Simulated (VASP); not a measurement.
# SnSe2 (P1) in VASP: single point with PBE+D3(BJ)

Aim: the single point of SnSe2 with PBE+D3(BJ).

Everything below comes from runs of VASP 6.6.1. Logs are shortened: lines on timing, memory, paths and dates and some standing lists are left out, and cuts for length are marked.

### 1 The cell of the first run

The typed cell holds 3 atoms: a = 3.811 Å, b = 3.811 Å, c = 6.137 Å, α = 90.00°, β = 90.00°, γ = 120.00°.

### 2 Single point, PBE+D3(BJ) (atoms displaced along a vibrational mode)

INCAR reads:

```
SYSTEM = SnSe2
PREC = Accurate ; ENCUT = 520
EDIFF = 1E-7 ; ISMEAR = 0
SIGMA = 0.05 ; LREAL = .False.
LASPH = .True. ; NELM = 80
ALGO = Normal ; ISIF = 2
LWAVE = .False. ; LCHARG = .True.
GGA = PE ; IVDW = 12
LELF = .True. ; LVHAR = .True.
NBANDS = 20
```

KPOINTS reads:

```
regular mesh
0
Gamma
  12 12 6
  0 0 0
```

POSCAR reads:

```
SnSe2
1.0
    3.8109987816      0.0000000000      0.0000000000
   -1.9054993908      3.3004217586      0.0000000000
    0.0000000000      0.0000000000      6.1370000000
Sn Se
1 2
Direct
    0.0307300761      0.0224959770      0.0000000000
    0.3102364539      0.6497585774      0.2500000000
    0.6435697872      0.3164252441      0.7500000000
```

Potentials or basis: VASP PAW PBE potentials, release 64 (Sn_d, Se).

On the command line:

```console
$ cat potpaw_PBE.64/Sn_d/POTCAR potpaw_PBE.64/Se/POTCAR > POTCAR
$ mpirun -np 1 vasp_std > vasp.out
```

OUTCAR:

```text
SYSTEM = SnSe2
   PREC = Accurate
   ENCUT = 520
   EDIFF = 1E-7
   ISMEAR = 0
   LREAL = .False.
   LASPH = .True.
   NELM = 80
   ISIF = 2
   GGA = PE
   IVDW = 12
 IVDW          = 12

 ion  position               nearest neighbor table
   1  0.031  0.022  0.000-   3 2.54   2 2.58   2 2.65   3 2.73   3 2.79   2 2.83
   2  0.310  0.650  0.250-   1 2.58   1 2.65   1 2.83
   3  0.644  0.316  0.750-   1 2.54   1 2.73   1 2.79

  LATTYP: Found a hexagonal cell.
 ALAT       =     3.8109987816
 C/A-ratio  =     1.6103390087

  Lattice vectors:

 A1 = (   3.8109987816,   0.0000000000,   0.0000000000)
 A2 = (  -1.9054993908,   3.3004217586,   0.0000000000)
 A3 = (   0.0000000000,   0.0000000000,   6.1370000000)

Analysis of symmetry for initial positions (statically):
=====================================================================
 Subroutine PRICEL returns:
 Original cell was already a primitive cell.

 Routine SETGRP: Setting up the symmetry group for a
 hexagonal supercell.

 Subroutine GETGRP returns: Found  1 space group operations
 (whereof  1 operations were pure point group operations)
 out of a pool of 24 trial point group operations.

The static configuration has the point symmetry C_1 .

Analysis of symmetry for dynamics (positions and initial velocities):
=====================================================================
 Subroutine PRICEL returns:
 Original cell was already a primitive cell.

 Routine SETGRP: Setting up the symmetry group for a
 hexagonal supercell.

 Subroutine GETGRP returns: Found  1 space group operations
 (whereof  1 operations were pure point group operations)
 out of a pool of 24 trial point group operations.

The dynamic configuration has the point symmetry C_1 .

 Subroutine INISYM returns: Found  1 space group operations
 (whereof  1 operations are pure point group operations),
 and found     1 'primitive' translations

----------------------------------------------------------------------------------------

                                     Primitive cell

  volume of cell :      77.1906

  direct lattice vectors                    reciprocal lattice vectors
     3.810998782  0.000000000  0.000000000     0.262398405  0.151495789  0.000000000
    -1.905499391  3.300421759  0.000000000     0.000000000  0.302991579  0.000000000
     0.000000000  0.000000000  6.137000000     0.000000000  0.000000000  0.162946065

  length of vectors
     3.810998782  3.810998782  6.137000000     0.302991579  0.302991579  0.162946065

  position of ions in fractional coordinates (direct lattice)
     0.030730076  0.022495977  0.000000000
     0.310236454  0.649758577  0.250000000
     0.643569787  0.316425244  0.750000000

  ion indices of the primitive-cell ions
   primitive index   ion index
                 1           1
                 2           2
                 3           3

----------------------------------------------------------------------------------------

 KPOINTS: regular mesh

Automatic generation of k-mesh.
 Grid dimensions read from file:
 generate k-points for:   12   12    6

 Generating k-lattice:

  Cartesian coordinates                     Fractional coordinates (reciprocal lattice)
     0.021866534  0.012624649  0.000000000     0.083333333 -0.000000000  0.000000000
     0.000000000  0.025249298  0.000000000     0.000000000  0.083333333  0.000000000
     0.000000000  0.000000000  0.027157677     0.000000000  0.000000000  0.166666667

  Length of vectors
     0.025249298  0.025249298  0.027157677

  Shift w.r.t. Gamma in fractional coordinates (k-lattice)
     0.000000000  0.000000000  0.000000000

 Subroutine IBZKPT returns following result:
 ===========================================

 Found    436 irreducible k-points:

 Following reciprocal coordinates:
            Coordinates               Weight
  0.000000  0.000000  0.000000      1.000000
  0.083333  0.000000  0.000000      2.000000
  0.000000  0.083333  0.000000      2.000000
 -0.083333  0.083333  0.000000      2.000000
  0.166667  0.000000  0.000000      2.000000
  0.000000  0.166667  0.000000      2.000000
[... 16 lines left out ...]
  0.166667  0.083333  0.000000      2.000000
 -0.083333  0.250000  0.000000      2.000000
 [... further k-points ...]
   k-points           NKPTS =    436   k-points in BZ     NKDIM =    436   number of bands    NBANDS=     20
   number of dos      NEDOS =    301   number of ions     NIONS =      3
   total plane-waves  NPLWV =  37632
   dimension x,y,z NGX =    28 NGY =   28 NGZ =   48
   dimension x,y,z NGXF=    56 NGYF=   56 NGZF=   96
   ions per type =               1   2
   NGX,Y,Z   is equivalent  to a cutoff of  12.21, 12.21, 13.00 a.u.
   NGXF,Y,Z  is equivalent  to a cutoff of  24.43, 24.43, 26.01 a.u.
 SYSTEM =  SnSe2
   PREC   = accura    normal or accurate (medium, high low for compatibility)
   ISTART =      0    job   : 0-new  1-cont  2-samecut
   ICHARG =      2    charge: 1-file 2-atom 10-const
   ISPIN  =      1    spin polarized calculation?
   LNONCOLLINEAR =      F non collinear calculations
   LSORBIT =      F    spin-orbit coupling
   LASPH  =      T    aspherical Exc in radial PAW
   ENCUT  =  520.0 eV  38.22 Ry    6.18 a.u.   7.09  7.09 11.41*2*pi/ulx,y,z
   NELM   =     80;   NELMIN=  2; NELMDL= -5     # of ELM steps
   EDIFF  = 0.1E-06   stopping-criterion for ELM
   LREAL  =      F    real-space projection
   EDIFFG = 0.1E-05   stopping-criterion for IOM
   NSW    =      0    number of steps for IOM
   IBRION =     -1    ionic relax: 0-MD 1-quasi-New 2-CG
   NFREE  =      0    steps in history (QN), initial steepest desc. (CG)
   ISIF   =      2    stress and relaxation
   ISYM   =      2    0-nonsym 1-usesym 2-fastsym
   POTIM  = 0.5000    time-step for ionic-motion
   TEBEG  =    0.0;   TEEND  =   0.0 temperature during run
   PSTRESS=    0.0 pullay stress
   NELECT =      26.0000    total number of electrons
   NUPDOWN=      -1.0000    fix difference up-down
   EMIN   =  10.00;   EMAX   =-10.00  energy-range for DOS
   EFERMI =   0.00;   METHOD = LEGACY
   ISMEAR =     0;   SIGMA  =   0.05  broadening in eV -4-tet -1-fermi 0-gaus
   EFERMI_NEDOS =   21; number of points for ismear=-14 and -15
   IALGO  =     38    algorithm
   IMIX   =      4    mixing-type and parameters
     AMIX     =   0.40;   BMIX     =  1.00
     AMIX_MAG =   1.60;   BMIX_MAG =  1.00
  volume/ion in A,a.u.               =      25.73       173.64
  Fermi-wavevector in a.u.,A,eV,Ry     =   1.139054  2.152501 17.652812  1.297445
  Thomas-Fermi vector in A             =   2.275758
   LORBIT       =      0    0 simple, 1 ext, 2 COOP (PROOUT), +10 PAW based schemes
   GGA     = PE    functional components
   LHFCALC =     F    Hartree Fock is set to
   AEXX    =    0.0000 exact exchange contribution
   IVDW    =    12    specifies the selected vdW correction
   LEPSILON=     F    determine dielectric tensor
   LRPA    =     F    only Hartree local field effects (RPA)
 non-spin polarized calculation
 Gauss-broadening in eV      SIGMA  =   0.05
  energy-cutoff  :      520.00
  volume of cell :       77.19
 maximum number of plane-waves:      2109
   NGX = 15   NGY = 15   NGZ = 23

 number of electron      26.0000001 magnetization

 Free energy of the ion-electron system (eV)
  ---------------------------------------------------
  ext. energy  EPLUGINS =         0.00000000
  ---------------------------------------------------
  free energy    TOTEN  =       -11.64405401 eV

  energy without entropy =      -11.64405401  energy(sigma->0) =      -11.64405401

 E-fermi :   4.4924     XC(G=0):  -9.4554

 val. band max:        4.2037310511   @ k =  -0.0833   0.1667   0.0000
 cond. band min:       4.8845989085   @ k =   0.4167  -0.4167   0.3333
 fundamental gap:      0.6808678575
 Fermi energy:         4.4923849007

 k-point     1 :       0.0000    0.0000    0.0000
  band No.  band energies     occupation
      1     -17.1320      2.00000
      2     -17.1197      2.00000
      3     -17.0785      2.00000
      4     -17.0697      2.00000
      5     -17.0639      2.00000
      6      -9.8462      2.00000
[... 12 lines left out ...]
     19      13.0668      0.00000
     20      13.1255      0.00000

 k-point     2 :       0.0833    0.0000    0.0000
  band No.  band energies     occupation
      1     -17.1353      2.00000
      2     -17.1175      2.00000
      3     -17.0764      2.00000
      4     -17.0712      2.00000
      5     -17.0634      2.00000
      6      -9.7769      2.00000
[... 12 lines left out ...]
     19      12.5777      0.00000
     20      13.2106      0.00000

 k-point     3 :       0.0000    0.0833    0.0000
  band No.  band energies     occupation
      1     -17.1337      2.00000
      2     -17.1191      2.00000
      3     -17.0767      2.00000
      4     -17.0700      2.00000
      5     -17.0643      2.00000
      6      -9.7765      2.00000
[... 12 lines left out ...]
     19      12.5478      0.00000
     20      13.2176      0.00000

 k-point     4 :      -0.0833    0.0833    0.0000
  band No.  band energies     occupation
      1     -17.1317      2.00000
      2     -17.1213      2.00000
      3     -17.0767      2.00000
      4     -17.0692      2.00000
      5     -17.0650      2.00000
      6      -9.7761      2.00000
[... 12 lines left out ...]
     19      12.5139      0.00000
     20      13.2215      0.00000

 k-point     5 :       0.1667    0.0000    0.0000
  band No.  band energies     occupation
      1     -17.1454      2.00000
      2     -17.1118      2.00000
      3     -17.0755      2.00000
      4     -17.0701      2.00000
      5     -17.0613      2.00000
      6      -9.5732      2.00000
[... 12 lines left out ...]
     19      12.4371      0.00000
     20      13.3751      0.00000
[... 353 lines left out ...]
      6      -9.6380      2.00000
[... 12 lines left out ...]
     19      12.3920      0.00000
     20      13.4155      0.00000

 k-point    22 :      -0.1667    0.0833    0.0000
  band No.  band energies     occupation
      1     -17.1387      2.00000
      2     -17.1172      2.00000
      3     -17.0733      2.00000
      4     -17.0719      2.00000
      5     -17.0630      2.00000
      6      -9.6391      2.00000
[... 12 lines left out ...]
     19      12.3732      0.00000
     20      13.4255      0.00000

 k-point    23 :       0.1667    0.0833    0.0000
  band No.  band energies     occupation
      1     -17.1533      2.00000
      2     -17.1092      2.00000
      3     -17.0773      2.00000
      4     -17.0665      2.00000
      5     -17.0579      2.00000
      6      -9.3767      2.00000
[... 12 lines left out ...]
     19      11.8913      0.00000
     20      13.6985      0.00000

 k-point    24 :      -0.0833    0.2500    0.0000
  band No.  band energies     occupation
      1     -17.1462      2.00000
      2     -17.1171      2.00000
      3     -17.0754      2.00000
      4     -17.0683      2.00000
      5     -17.0575      2.00000
      6      -9.3718      2.00000
[... 12 lines left out ...]
     19      11.9216      0.00000
     20      13.6545      0.00000

 [... further k-points ...]

------------------------ aborting loop because EDIFF is reached ----------------------------------------

 Edisp (eV)   -1.08305

 E8    (eV) :    -0.4738

  FORCE on cell =-STRESS in cart. coord.  units (eV):
  Direction    XX          YY          ZZ          XY          YZ          ZX
  --------------------------------------------------------------------------------------
  -------------------------------------------------------------------------------------
  Total       1.59093     1.58229     2.46887     0.18906    -0.00066    -0.53982
  in kB      33.02163    32.84227    51.24427     3.92420    -0.01367   -11.20451
  external pressure =       39.04 kB  Pullay stress =        0.00 kB

 VOLUME and BASIS-vectors are now :
 -----------------------------------------------------------------------------
  energy-cutoff  :      520.00
  volume of cell :       77.19
      direct lattice vectors                 reciprocal lattice vectors
     3.810998782  0.000000000  0.000000000     0.262398405  0.151495789  0.000000000
    -1.905499391  3.300421759  0.000000000     0.000000000  0.302991579  0.000000000
     0.000000000  0.000000000  6.137000000     0.000000000  0.000000000  0.162946065

 POSITION                                       TOTAL-FORCE (eV/Angst)
 -----------------------------------------------------------------------------------
      0.07425      0.07425      0.00000        -0.886270     -0.885781      0.043427
     -0.05580      2.14448      1.53425         0.270606      0.442761      0.915034
      1.84970      1.04434      4.60275         0.615664      0.443021     -0.958460
 -----------------------------------------------------------------------------------
    total drift:                               -0.000014     -0.000099     -0.000007

  FREE ENERGIE OF THE ION-ELECTRON SYSTEM (eV)
  ---------------------------------------------------
  free  energy   TOTEN  =       -12.7271010329 eV

  energy  without entropy=      -12.7271010329  energy(sigma->0) =      -12.72710103
```

Run time: 5.3 min. Hardware: 1 thread of AMD EPYC 9R45 (Zen 5), shared host; peak memory 0.67 GiB.

Results:

```yaml
Free_energy: -12.7271 eV
Pressure: 3.9 GPa
Largest_force: 1.254 eV/Å
Band_gap_on_the_k_mesh: 0.68 eV (least direct gap 1.04 eV)
Dispersion_energy_per_atom: -0.361 eV
```

Forces on the atoms (eV/Å):
```
Sn  -0.886 -0.886  0.043
Se   0.271  0.443  0.915
Se   0.616  0.443 -0.958
```

Stress tensor (GPa, compression positive):
```
 3.30  0.39 -1.12
 0.39  3.28  0.00
-1.12  0.00  5.12
```

Caveat: the cell differs from its parent crystal (atoms displaced along a vibrational mode); the cell stands under pressure; semilocal functionals underestimate gaps, and a narrow one can read as zero; spin-orbit coupling is left out, which moves the levels of the heavy elements; forces of over 1 eV/Å act on the atoms, so gaps and moduli don't describe the material at rest. A k mesh can miss the band edges.
